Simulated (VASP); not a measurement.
Set up this calculation in VASP 6.6.1, as the native input.

```yaml
Task: single point
Functional: PBE
Potentials_or_basis: VASP PAW PBE potentials, release 64 (Bi_d, Te)
Cutoff: 520 eV
k_mesh: 4 × 4 × 4
Occupations: gaussian, width 0.1 eV
Spin: no spin polarisation
Dipole_correction: no
Further_INCAR_settings: ALGO = Normal; EDIFF = 1e-06; NBANDS = 41
```

The structure of Bi4Te lies in POSCAR:

```
Bi4Te
1.0
    5.5755016500      0.0000000000      0.0000000000
    0.0000000000      5.5755016500      0.0000000000
    0.0000000000      0.0000000000      5.5755016500
Bi Te
4 1
Direct
    0.2500000000      0.2500000000      0.2500000000
    0.7500000000      0.7500000000      0.2500000000
    0.2500000000      0.7500000000      0.7500000000
    0.7500000000      0.2500000000      0.7500000000
    0.0000000000      0.0000000000      0.0000000000
```

The cell was generated, and may not be a known phase.

One way to write it, as run:

INCAR

```
SYSTEM = Bi4Te
PREC = Accurate
ENCUT = 520
EDIFF = 1E-6
ISMEAR = 0
SIGMA = 0.1
LREAL = .FALSE.
LASPH = .TRUE.
NELM = 60
ALGO = Normal
ISIF = 2
LWAVE = .FALSE.
LCHARG = .FALSE.
GGA = PE
NBANDS = 41
```

KPOINTS

```
Automatic mesh
0
G
  4 4 4
  0 0 0
```

Potentials or basis: VASP PAW PBE potentials, release 64 (Bi_d, Te).

The run is started by

```console
$ cat potpaw_PBE.64/Bi_d/POTCAR potpaw_PBE.64/Te/POTCAR > POTCAR
$ mpirun -np 1 vasp_std > vasp.out
```

It gave:

The pressure is 20.4 GPa and the band gap on the k mesh is zero (bands 33 and 34 overlap by 1.19 eV).

Caveat: the cell stands under pressure; spin-orbit coupling is left out, which moves the levels of the heavy elements.

It took 48 s on 1 thread of Intel(R) Xeon(R) Platinum 8488C (Sapphire Rapids), with other jobs on the host, peak memory 0.27 GiB.
